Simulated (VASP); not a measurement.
# As in VASP: single point with PBE

Aim: the single point of As with PBE.

All numbers are computed with VASP 6.6.1; they aren't measurements. Logs are shortened: lines on timing, memory, paths and dates and some standing lists are left out, and cuts for length are marked.

### 1 The cell of the first run

The cell holds a sheet with vacuum, 2 atoms: a = 3.605 Å, b = 3.605 Å, c = 26.600 Å, α = 90.00°, β = 90.00°, γ = 120.00°.

### 2 Single point, PBE

Contents of INCAR:

```
SYSTEM = As
PREC = Accurate
ENCUT = 400
EDIFF = 1E-6
ISMEAR = 0
SIGMA = 0.03
LREAL = .False.
LASPH = .True.
NELM = 120
ALGO = Normal
ISIF = 2
LWAVE = .False.
LCHARG = .True.
LDIPOL = .True.
IDIPOL = 3
DIPOL = 0.5 0.5 0.289
GGA = PE
LELF = .True.
LVHAR = .True.
LVACPOTAV = .True.
NBANDS = 12
GGA_COMPAT = .False.
NELMDL = -8
```

Contents of KPOINTS:

```
regular mesh
0
Gamma
  12 12 1
  0 0 0
```

Contents of POSCAR:

```
As
1.0
    3.6048451391      0.0000000000      0.0000000000
   -1.8024225696      3.1218874672      0.0000000000
    0.0000000000      0.0000000000     26.6000000028
As
2
Direct
    0.3333333333      0.6666666667      0.2633235159
    0.6666666667      0.3333333333      0.3156238525
```

Potentials or basis: VASP PAW PBE potentials, release 64 (As).

Command:

```
> cat potpaw_PBE.64/As/POTCAR > POTCAR
> mpirun -np 1 vasp_std > vasp.out
```

OUTCAR:

```text
SYSTEM = As
   PREC = Accurate
   ENCUT = 400
   EDIFF = 1E-6
   ISMEAR = 0
   LREAL = .False.
   LASPH = .True.
   NELM = 120
   ISIF = 2
   GGA = PE
   NELMDL = -8

 ion  position               nearest neighbor table
   1  0.333  0.667  0.263-   2 2.50   2 2.50   2 2.50
   2  0.667  0.333  0.316-   1 2.50   1 2.50   1 2.50

  LATTYP: Found a hexagonal cell.
 ALAT       =     3.6048451391
 C/A-ratio  =     7.3789577572

  Lattice vectors:

 A1 = (   3.6048451391,   0.0000000000,   0.0000000000)
 A2 = (  -1.8024225696,   3.1218874672,   0.0000000000)
 A3 = (   0.0000000000,   0.0000000000,  26.6000000028)

Analysis of symmetry for initial positions (statically):
=====================================================================
 Subroutine PRICEL returns:
 Original cell was already a primitive cell.

 Routine SETGRP: Setting up the symmetry group for a
 hexagonal supercell.

 Subroutine GETGRP returns: Found 12 space group operations
 (whereof  6 operations were pure point group operations)
 out of a pool of 24 trial point group operations.

The static configuration has the point symmetry C_3v.
 The point group associated with its full space group is D_3d.

Analysis of symmetry for dynamics (positions and initial velocities):
=====================================================================
 Subroutine PRICEL returns:
 Original cell was already a primitive cell.

 Routine SETGRP: Setting up the symmetry group for a
 hexagonal supercell.

 Subroutine GETGRP returns: Found 12 space group operations
 (whereof  6 operations were pure point group operations)
 out of a pool of 24 trial point group operations.

The dynamic configuration has the point symmetry C_3v.
 The point group associated with its full space group is D_3d.

 Subroutine INISYM returns: Found 12 space group operations
 (whereof  6 operations are pure point group operations),
 and found     1 'primitive' translations

----------------------------------------------------------------------------------------

                                     Primitive cell

  volume of cell :     299.3543

  direct lattice vectors                    reciprocal lattice vectors
     3.604845139  0.000000000  0.000000000     0.277404427  0.160159521  0.000000000
    -1.802422570  3.121887467  0.000000000     0.000000000  0.320319041  0.000000000
     0.000000000  0.000000000 26.600000003     0.000000000  0.000000000  0.037593985

  length of vectors
[... 90 lines left out ...]
   EFERMI =   0.00;   METHOD = LEGACY
   ISMEAR =     0;   SIGMA  =   0.03  broadening in eV -4-tet -1-fermi 0-gaus
   EFERMI_NEDOS =   21; number of points for ismear=-14 and -15
   IALGO  =     38    algorithm
   IMIX   =      4    mixing-type and parameters
     AMIX     =   0.40;   BMIX     =  1.00
     AMIX_MAG =   1.60;   BMIX_MAG =  1.00
  volume/ion in A,a.u.               =     149.68      1010.07
  Fermi-wavevector in a.u.,A,eV,Ry     =   0.527246  0.996350  3.782256  0.277988
  Thomas-Fermi vector in A             =   1.548319
   LORBIT       =      0    0 simple, 1 ext, 2 COOP (PROOUT), +10 PAW based schemes
   GGA     = PE    functional components
   LHFCALC =     F    Hartree Fock is set to
   AEXX    =    0.0000 exact exchange contribution
   IVDW    =     0    specifies the selected vdW correction
   LEPSILON=     F    determine dielectric tensor
   LRPA    =     F    only Hartree local field effects (RPA)
 non-spin polarized calculation
 Gauss-broadening in eV      SIGMA  =   0.03
  energy-cutoff  :      400.00
  volume of cell :      299.35
 maximum number of plane-waves:      5474
 NGX is ok and might be reduce to    24

 number of electron      10.0000000 magnetization

 dipolmoment           0.000000      0.000000     -0.000004 electrons x Angstroem

 number of electron       9.9999997 magnetization

 dipolmoment           0.000000      0.000000      0.000002 electrons x Angstroem

 Free energy of the ion-electron system (eV)
  ---------------------------------------------------
  ext. energy  EPLUGINS =         0.00000000
  ---------------------------------------------------
  free energy    TOTEN  =        -9.33312274 eV

  energy without entropy =       -9.33312274  energy(sigma->0) =       -9.33312274

 E-fermi :  -3.8050     XC(G=0):  -1.9800

 val. band max:       -3.9746269713   @ k =   0.0000   0.0000   0.0000
 cond. band min:      -2.3395181920   @ k =   0.3333   0.0000   0.0000
 fundamental gap:      1.6351087793
 Fermi energy:        -3.8050123823

 k-point     1 :       0.0000    0.0000    0.0000
  band No.  band energies     occupation
      1     -17.4416      2.00000
      2     -11.1113      2.00000
      3      -4.4908      2.00000
      4      -3.9746      2.00000
      5      -3.9746      2.00000
      6      -2.0277      0.00000
      7      -0.4625      0.00000
      8      -0.4625      0.00000
      9       0.8994      0.00000
     10       1.1464      0.00000
     11       1.5559      0.00000
     12       1.8449      0.00000
[... 256 lines left out ...]
 k-point    19 :       0.3333    0.3333    0.0000
  band No.  band energies     occupation
      1     -13.9012      2.00000
      2     -13.9012      2.00000
      3      -8.3264      2.00000
      4      -5.9311      2.00000
      5      -5.9311      2.00000
      6      -1.9348      0.00000
      7       0.6249      0.00000
      8       0.6249      0.00000
      9       4.1238      0.00000
     10       4.9427      0.00000
     11       4.9427      0.00000
     12       5.7318      0.00000

------------------------ aborting loop because EDIFF is reached ----------------------------------------

  FORCE on cell =-STRESS in cart. coord.  units (eV):
  Direction    XX          YY          ZZ          XY          YZ          ZX
  --------------------------------------------------------------------------------------
  -------------------------------------------------------------------------------------
  Total        0.0745543      0.0745543      0.1120013     -0.0000000      0.0000000     -0.0000000
  in kB        0.3990230      0.3990230      0.5994435     -0.0000000      0.0000000     -0.0000000
  external PRESSURE =       0.4658298 kB  Pullay stress =       0.0000000 kB

 VOLUME and BASIS-vectors are now :
 -----------------------------------------------------------------------------
  energy-cutoff  :      400.00
  volume of cell :      299.35
      direct lattice vectors                 reciprocal lattice vectors
     3.604845139  0.000000000  0.000000000     0.277404427  0.160159521  0.000000000
    -1.802422570  3.121887467  0.000000000     0.000000000  0.320319041  0.000000000
     0.000000000  0.000000000 26.600000003     0.000000000  0.000000000  0.037593985

 POSITION                                       TOTAL-FORCE (eV/Angst)
 -----------------------------------------------------------------------------------
     -0.00000      2.08126      7.00441         0.000000      0.000000     -0.085256
      1.80242      1.04063      8.39559        -0.000000      0.000000      0.085256
 -----------------------------------------------------------------------------------
    total drift:                                0.000000     -0.000000      0.000005

  FREE ENERGIE OF THE ION-ELECTRON SYSTEM (eV)
  ---------------------------------------------------
  free  energy   TOTEN  =        -9.3331227391 eV

  energy  without entropy=       -9.3331227391  energy(sigma->0) =       -9.33312274

 vacuum level on the upper side and lower side of the slab         1.415         1.415
```

Run time: 85 s. Hardware: 1 thread of Intel Xeon (Emerald Rapids), shared host; peak memory 0.3 GiB.

Results:

```
Free energy            : -9.3331 eV
Largest force          : 0.085 eV/Å
Band gap on the k mesh : 1.64 eV (least direct gap 1.95 eV)
```

Forces on the atoms (eV/Å):
```
As   0.000  0.000 -0.085
As   0.000  0.000  0.085
```

Levels at points of the mesh, in eV from the valence-band top:
| k point | band 3 | band 4 | band 5 | band 6 | band 7 | band 8 |
| --- | --- | --- | --- | --- | --- | --- |
| (0.00, 0.00, 0.00) | -0.52 | 0.00 | 0.00 | 1.95 | 3.51 | 3.51 |
| (0.50, 0.00, 0.00) | -3.38 | -1.87 | -1.54 | 1.98 | 3.18 | 4.55 |
